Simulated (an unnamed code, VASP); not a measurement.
**Ni3Ge in VASP and in the unnamed code**

```
Ni Ge
1.0
    -3.52491    0.00000   -3.52491
     0.00000   -3.52491   -3.52491
    -3.52491   -3.52491    0.00000
Ni Ge
6 2
Direct
  0.49740 0.99740 0.00260
  0.99740 0.49740 0.50260
  0.49740 0.99740 0.50260
  0.99740 0.49740 0.00260
  0.00355 0.00355 0.49645
  0.50355 0.50355 0.99645
  0.00134 0.00134 0.99866
  0.50134 0.50134 0.49866
```

Change from the starting cell: mode 21 (298.8 1/cm) frozen in, largest displacement +0.025 Å.

Alike in both runs: task single point; functional PBEsol; k mesh 12 × 12 × 12; occupations gaussian, width 0.15 eV; no spin polarisation.

```csv
,VASP,unnamed code
version,VASP 6.6.1,unnamed code
potentials or method,"VASP PAW PBE potentials, release 64 (Ni, Ge_d)","scalar-relativistic, plane waves, PAW"
plane-wave cutoff (eV),520,420
valence electrons in the cell,88,136
```

The unnamed code gave:

```
gap on the k mesh at the Fermi level (eV) : none
pressure (GPa)                            : 0.2
rms of the force components (eV/Å)        : 0.211
```

Task: What did VASP give for the same quantities?

Result: gap on the k mesh at the Fermi level (eV): none; pressure (GPa): 0.6; rms of the force components (eV/Å): 0.210.

VASP's potentials were made for PBE, not for PBEsol. Atom by atom the forces differ by 0.002 eV/Å (rms over components). A gap of «none» marks a metal or a gap that the smearing closes. VASP's potentials hold 88 valence electrons a cell and the unnamed code's 136, so a difference there can come from the potentials and not from the codes.

Run times:

|  | VASP | unnamed code |
| --- | --- | --- |
| wall time | not given | 24 s |
| run on | 1 core | 2 threads |
| processor | Intel Xeon 6975P-C (Granite Rapids) | AMD EPYC 9R45 (Zen 5) |
| launch command | `mpirun -np 1 vasp_std > vasp.out` | `dft run input.yaml --threads 2 --pin off --max-ram 5120MiB --backend cpu --events-out ev --progress --plain --runs-dir out` |

Each run was timed once on a shared host, so it is rough. A run may also have computed things that aren't shown. The unnamed code was a development build.
